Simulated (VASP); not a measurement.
Wanted: the native input for a VASP 6.6.1 run.

```
Task                   : single point
Functional             : PBE
Potentials or basis    : VASP PAW PBE potentials, release 64 (Mg, Rh_pv, Cl)
Cutoff                 : 600 eV
k mesh                 : 8 × 8 × 5
Occupations            : fermi-dirac, width 0.1 eV
Spin                   : no spin polarisation
Dipole correction      : no
Further INCAR settings : ALGO = Normal; EDIFF = 1e-06; NBANDS = 33
```

The structure of MgRhCl lies in POSCAR:

```
MgRhCl
1.0
    3.8342790000      0.0000000000      0.0000000000
    0.0000000000      3.8342790000      0.0000000000
    0.0000000000      0.0000000000      6.6263650000
Mg Rh Cl
2 2 2
Direct
    0.0000000000      0.0000000000      0.0000000000
    0.5000000000      0.5000000000      0.0000000000
    0.0000000000      0.5000000000      0.7164671104
    0.5000000000      0.0000000000      0.2835328896
    0.0000000000      0.5000000000      0.3303679892
    0.5000000000      0.0000000000      0.6696320108
```

The input as run:

INCAR

```
ALGO = Normal
EDIFF = 1E-6
ENCUT = 600
GGA = PE
GGA_COMPAT = False
ISIF = 2
ISMEAR = -1
LASPH = True
LCHARG = False
LREAL = False
LWAVE = False
NBANDS = 33
NELM = 120
PREC = Accurate
SIGMA = 0.1
```

KPOINTS

```
k-points
0
Gamma
  8 8 5
```

Potentials or basis: VASP PAW PBE potentials, release 64 (Mg, Rh_pv, Cl).

Run with:

```console
$ cat potpaw_PBE.64/Mg/POTCAR potpaw_PBE.64/Rh_pv/POTCAR potpaw_PBE.64/Cl/POTCAR > POTCAR
$ mpirun -np 1 vasp_std > vasp.out
```

It gave:

| Property | Result |
| --- | --- |
| Pressure | 7.1 GPa |
| Band gap on the k mesh | zero (bands 24 and 25 overlap by 1.64 eV) |

Caveat: the cell stands under pressure.

Wall time 2.2 min on 1 thread of Intel Xeon 8481C, with other jobs on the host, peak memory 0.33 GiB.
